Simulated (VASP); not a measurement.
# TiB2 (P6/mmm) in VASP: single point with PBEsol

Aim: the single point of TiB2 with PBEsol.

Everything below comes from runs of VASP 6.6.1. Logs are shortened: lines on timing, memory, paths and dates and some standing lists are left out, and cuts for length are marked.

### Step 1. The cell of the first run

Symmetry: P6/mmm, No. 191, hexagonal system. Conventional cell: a = 3.029 Å, b = 3.029 Å, c = 3.228 Å, α = 90.00°, β = 90.00°, γ = 120.00°. Ti (site symmetry 6/mmm) has 12 B at 2.38 Å and 6 Ti at 3.03 Å within 3.1 Å. B (site symmetry -6m2) has 3 B at 1.75 Å and 6 Ti at 2.38 Å within 2.4 Å.

### Step 2. Single point, PBEsol

Input file INCAR:

```
SYSTEM = TiB2
ALGO = Normal
EDIFF = 1E-6
ENCUT = 500
GGA = PS
GGA_COMPAT = .False.
ISIF = 2
ISMEAR = -1
LASPH = .True.
LCHARG = .True.
LELF = .True.
LREAL = .False.
LVHAR = .True.
LWAVE = .False.
NBANDS = 16
NELM = 120
PREC = Accurate
SIGMA = 0.05
```

Input file KPOINTS:

```
k-points
0
Gamma
  12 12 10
  0 0 0
```

Input file POSCAR:

```
TiB2
1.0
    3.0292000000      0.0000000000      0.0000000000
   -1.5146000000      2.6233641531      0.0000000000
    0.0000000000      0.0000000000      3.2284000000
Ti B
1 2
Direct
    0.0000000000      0.0000000000      0.0000000000
    0.3333333333      0.6666666667      0.5000000000
    0.6666666667      0.3333333333      0.5000000000
```

Potentials or basis: VASP PAW PBE potentials, release 64 (Ti_sv, B).

Launch:

```
cat potpaw_PBE.64/Ti_sv/POTCAR potpaw_PBE.64/B/POTCAR > POTCAR
mpirun -np 1 vasp_std > vasp.out
```

OUTCAR:

```text
SYSTEM = TiB2
   EDIFF = 1E-6
   ENCUT = 500
   GGA = PS
   ISIF = 2
   ISMEAR = -1
   LASPH = .True.
   LREAL = .False.
   NELM = 120
   PREC = Accurate

 ion  position               nearest neighbor table
   1  0.000  0.000  0.000-   2 2.38   3 2.38   2 2.38   3 2.38   2 2.38   2 2.38   3 2.38   3 2.38
                             3 2.38   3 2.38   2 2.38   2 2.38
   2  0.333  0.667  0.500-   3 1.75   3 1.75   3 1.75   1 2.38   1 2.38   1 2.38   1 2.38   1 2.38
                             1 2.38
   3  0.667  0.333  0.500-   2 1.75   2 1.75   2 1.75   1 2.38   1 2.38   1 2.38   1 2.38   1 2.38
                             1 2.38

  LATTYP: Found a hexagonal cell.
 ALAT       =     3.0292000000
 C/A-ratio  =     1.0657599366

  Lattice vectors:

 A1 = (   3.0292000000,   0.0000000000,   0.0000000000)
 A2 = (  -1.5146000000,   2.6233641531,   0.0000000000)
 A3 = (   0.0000000000,   0.0000000000,   3.2284000000)

Analysis of symmetry for initial positions (statically):
=====================================================================
 Subroutine PRICEL returns:
 Original cell was already a primitive cell.

 Routine SETGRP: Setting up the symmetry group for a
 hexagonal supercell.

 Subroutine GETGRP returns: Found 24 space group operations
 (whereof 24 operations were pure point group operations)
 out of a pool of 24 trial point group operations.

The static configuration has the point symmetry D_6h.

Analysis of symmetry for dynamics (positions and initial velocities):
=====================================================================
 Subroutine PRICEL returns:
 Original cell was already a primitive cell.

 Routine SETGRP: Setting up the symmetry group for a
 hexagonal supercell.

 Subroutine GETGRP returns: Found 24 space group operations
 (whereof 24 operations were pure point group operations)
 out of a pool of 24 trial point group operations.

The dynamic configuration has the point symmetry D_6h.

 Subroutine INISYM returns: Found 24 space group operations
 (whereof 24 operations are pure point group operations),
 and found     1 'primitive' translations

----------------------------------------------------------------------------------------

                                     Primitive cell

  volume of cell :      25.6551

  direct lattice vectors                    reciprocal lattice vectors
     3.029200000  0.000000000  0.000000000     0.330120164  0.190594965  0.000000000
    -1.514600000  2.623364153  0.000000000     0.000000000  0.381189931  0.000000000
     0.000000000  0.000000000  3.228400000     0.000000000  0.000000000  0.309750960

  length of vectors
     3.029200000  3.029200000  3.228400000     0.381189931  0.381189931  0.309750960

  position of ions in fractional coordinates (direct lattice)
     0.000000000  0.000000000  0.000000000
     0.333333333  0.666666667  0.500000000
     0.666666667  0.333333333  0.500000000

  ion indices of the primitive-cell ions
   primitive index   ion index
                 1           1
                 2           2
                 3           3

----------------------------------------------------------------------------------------

 KPOINTS: k-points

Automatic generation of k-mesh.
 Grid dimensions read from file:
 generate k-points for:   12   12   10

 Generating k-lattice:

  Cartesian coordinates                     Fractional coordinates (reciprocal lattice)
     0.027510014  0.015882914  0.000000000     0.083333333  0.000000000  0.000000000
     0.000000000  0.031765828  0.000000000     0.000000000  0.083333333  0.000000000
     0.000000000  0.000000000  0.030975096     0.000000000  0.000000000  0.100000000

  Length of vectors
     0.031765828  0.031765828  0.030975096

  Shift w.r.t. Gamma in fractional coordinates (k-lattice)
     0.000000000  0.000000000  0.000000000

 Subroutine IBZKPT returns following result:
 ===========================================

 Found    114 irreducible k-points:

 Following reciprocal coordinates:
            Coordinates               Weight
  0.000000  0.000000  0.000000      1.000000
  0.083333 -0.000000  0.000000      6.000000
  0.166667 -0.000000  0.000000      6.000000
  0.250000 -0.000000  0.000000      6.000000
  0.333333 -0.000000  0.000000      6.000000
  0.416667 -0.000000  0.000000      6.000000
[... 16 lines left out ...]
  0.250000 -0.000000  0.100000     12.000000
  0.333333 -0.000000  0.100000     12.000000
 [... further k-points ...]
   k-points           NKPTS =    114   k-points in BZ     NKDIM =    114   number of bands    NBANDS=     16
   number of dos      NEDOS =    301   number of ions     NIONS =      3
   total plane-waves  NPLWV =  13824
   dimension x,y,z NGX =    24 NGY =   24 NGZ =   24
   dimension x,y,z NGXF=    48 NGYF=   48 NGZF=   48
   ions per type =               1   2
   NGX,Y,Z   is equivalent  to a cutoff of  13.17, 13.17, 12.36 a.u.
   NGXF,Y,Z  is equivalent  to a cutoff of  26.34, 26.34, 24.72 a.u.
 SYSTEM =  TiB2
   PREC   = accura    normal or accurate (medium, high low for compatibility)
   ISTART =      0    job   : 0-new  1-cont  2-samecut
   ICHARG =      2    charge: 1-file 2-atom 10-const
   ISPIN  =      1    spin polarized calculation?
   LNONCOLLINEAR =      F non collinear calculations
   LSORBIT =      F    spin-orbit coupling
   LASPH  =      T    aspherical Exc in radial PAW
   ENCUT  =  500.0 eV  36.75 Ry    6.06 a.u.   5.52  5.52  5.89*2*pi/ulx,y,z
   NELM   =    120;   NELMIN=  2; NELMDL= -5     # of ELM steps
   EDIFF  = 0.1E-05   stopping-criterion for ELM
   LREAL  =      F    real-space projection
   EDIFFG = 0.1E-04   stopping-criterion for IOM
   NSW    =      0    number of steps for IOM
   IBRION =     -1    ionic relax: 0-MD 1-quasi-New 2-CG
   NFREE  =      0    steps in history (QN), initial steepest desc. (CG)
   ISIF   =      2    stress and relaxation
   ISYM   =      2    0-nonsym 1-usesym 2-fastsym
   POTIM  = 0.5000    time-step for ionic-motion
   TEBEG  =    0.0;   TEEND  =   0.0 temperature during run
   PSTRESS=    0.0 pullay stress
   NELECT =      18.0000    total number of electrons
   NUPDOWN=      -1.0000    fix difference up-down
   EMIN   =  10.00;   EMAX   =-10.00  energy-range for DOS
   EFERMI =   0.00;   METHOD = LEGACY
   ISMEAR =    -1;   SIGMA  =   0.05  broadening in eV -4-tet -1-fermi 0-gaus
   EFERMI_NEDOS =   21; number of points for ismear=-14 and -15
   IALGO  =     38    algorithm
   IMIX   =      4    mixing-type and parameters
     AMIX     =   0.40;   BMIX     =  1.00
     AMIX_MAG =   1.60;   BMIX_MAG =  1.00
  volume/ion in A,a.u.               =       8.55        57.71
  Fermi-wavevector in a.u.,A,eV,Ry     =   1.454703  2.748990 28.792122  2.116161
  Thomas-Fermi vector in A             =   2.571823
   LORBIT       =      0    0 simple, 1 ext, 2 COOP (PROOUT), +10 PAW based schemes
   GGA     = PS    functional components
   LHFCALC =     F    Hartree Fock is set to
   AEXX    =    0.0000 exact exchange contribution
   IVDW    =     0    specifies the selected vdW correction
   LEPSILON=     F    determine dielectric tensor
   LRPA    =     F    only Hartree local field effects (RPA)
 non-spin polarized calculation
  energy-cutoff  :      500.00
  volume of cell :       25.66
 maximum number of plane-waves:       672
 NGX is ok and might be reduce to    24

 number of electron      18.0000002 magnetization

 Free energy of the ion-electron system (eV)
  ---------------------------------------------------
  ext. energy  EPLUGINS =         0.00000000
  ---------------------------------------------------
  free energy    TOTEN  =       -25.78463932 eV

  energy without entropy =      -25.78100633  energy(sigma->0) =      -25.78282282

 E-fermi :   9.9189     XC(G=0): -12.8719

 val. band max:        9.9130670509   @ k =   0.0833  -0.0000   0.3000
 cond. band min:       9.9263680532   @ k =   0.0833  -0.0000   0.4000
 fundamental gap:      0.0133010023
 Fermi energy:         9.9188557219

 k-point     1 :       0.0000    0.0000    0.0000
  band No.  band energies     occupation
      1     -46.7958      2.00000
      2     -23.2534      2.00000
      3     -22.9349      2.00000
      4     -22.9349      2.00000
      5      -3.5621      2.00000
      6       7.3137      2.00000
[... 8 lines left out ...]
     15      15.6741      0.00000
     16      16.8846      0.00000

 k-point     2 :       0.0833   -0.0000    0.0000
  band No.  band energies     occupation
      1     -46.7921      2.00000
      2     -23.2487      2.00000
      3     -22.9633      2.00000
      4     -22.9413      2.00000
      5      -3.4282      2.00000
      6       6.9312      2.00000
[... 8 lines left out ...]
     15      16.4802      0.00000
     16      17.3063      0.00000

 k-point     3 :       0.1667   -0.0000    0.0000
  band No.  band energies     occupation
      1     -46.7819      2.00000
      2     -23.2359      2.00000
      3     -23.0404      2.00000
      4     -22.9589      2.00000
      5      -3.0345      2.00000
      6       5.9490      2.00000
[... 8 lines left out ...]
     15      18.1160      0.00000
     16      18.1728      0.00000

 k-point     4 :       0.2500   -0.0000    0.0000
  band No.  band energies     occupation
      1     -46.7679      2.00000
      2     -23.2182      2.00000
      3     -23.1442      2.00000
      4     -22.9827      2.00000
      5      -2.4018      2.00000
      6       4.6691      2.00000
[... 8 lines left out ...]
     15      17.3098      0.00000
     16      19.1224      0.00000
[... 324 lines left out ...]
 k-point    22 :       0.1667   -0.0000    0.1000
  band No.  band energies     occupation
      1     -46.7805      2.00000
      2     -23.2551      2.00000
      3     -23.0383      2.00000
      4     -22.9571      2.00000
      5      -2.9133      2.00000
      6       5.9934      2.00000
[... 8 lines left out ...]
     15      17.7677      0.00000
     16      18.2260      0.00000

 k-point    23 :       0.2500   -0.0000    0.1000
  band No.  band energies     occupation
      1     -46.7665      2.00000
      2     -23.2369      2.00000
      3     -23.1416      2.00000
      4     -22.9808      2.00000
      5      -2.2954      2.00000
      6       4.6866      2.00000
[... 8 lines left out ...]
     15      17.5764      0.00000
     16      19.5849      0.00000

 k-point    24 :       0.3333   -0.0000    0.1000
  band No.  band energies     occupation
      1     -46.7525      2.00000
      2     -23.2441      2.00000
      3     -23.2180      2.00000
      4     -23.0044      2.00000
      5      -1.4718      2.00000
      6       3.3032      2.00000
[... 8 lines left out ...]
     15      17.5924      0.00000
     16      19.4392      0.00000

 [... further k-points ...]

------------------------ aborting loop because EDIFF is reached ----------------------------------------

  FORCE on cell =-STRESS in cart. coord.  units (eV):
  Direction    XX          YY          ZZ          XY          YZ          ZX
  --------------------------------------------------------------------------------------
  -------------------------------------------------------------------------------------
  Total       -0.6074725     -0.6074725     -1.0502441      0.0000000     -0.0000000     -0.0000000
  in kB      -37.9370302    -37.9370302    -65.5883912      0.0000000     -0.0000000     -0.0000000
  external PRESSURE =     -47.1541505 kB  Pullay stress =       0.0000000 kB

 VOLUME and BASIS-vectors are now :
 -----------------------------------------------------------------------------
  energy-cutoff  :      500.00
  volume of cell :       25.66
      direct lattice vectors                 reciprocal lattice vectors
     3.029200000  0.000000000  0.000000000     0.330120164  0.190594965  0.000000000
    -1.514600000  2.623364153  0.000000000     0.000000000  0.381189931  0.000000000
     0.000000000  0.000000000  3.228400000     0.000000000  0.000000000  0.309750960

 POSITION                                       TOTAL-FORCE (eV/Angst)
 -----------------------------------------------------------------------------------
      0.00000      0.00000      0.00000         0.000000      0.000000      0.000000
     -0.00000      1.74891      1.61420        -0.000000      0.000000      0.000000
      1.51460      0.87445      1.61420        -0.000000     -0.000000      0.000000
 -----------------------------------------------------------------------------------
    total drift:                               -0.000000      0.000000      0.000000

  FREE ENERGIE OF THE ION-ELECTRON SYSTEM (eV)
  ---------------------------------------------------
  free  energy   TOTEN  =       -25.7846393179 eV

  energy  without entropy=      -25.7810063308  energy(sigma->0) =      -25.78282282
```

Wall time 34 s (1 thread of Intel Xeon 8481C, shared host); peak memory 0.17 GiB.

Results:

```yaml
Free_energy: -25.7846 eV
Pressure: -4.7 GPa
Band_gap_on_the_k_mesh: zero (bands 9 and 10 overlap by 0.56 eV)
```

Stress tensor (GPa, compression positive):
```
-3.79  0.00  0.00
 0.00 -3.79  0.00
 0.00  0.00 -6.56
```

Levels at points of the mesh, in eV from the Fermi level:
```csv
k point,band 7,band 8,band 9,band 10,band 11,band 12
"(0.00, 0.00, 0.00)",-2.61,-2.32,-2.16,1.88,1.88,3.67
"(0.50, 0.00, 0.00)",-3.26,-3.24,-2.30,1.32,2.74,3.22
"(0.00, 0.00, 0.50)",-0.53,-0.53,-0.20,-0.20,0.42,0.42
"(0.50, 0.00, 0.50)",-4.65,-3.85,-3.14,2.47,2.92,4.49
```

Caveat: the cell stands under tension; the PAW data sets were made with another functional, which shifts forces and pressure a little.
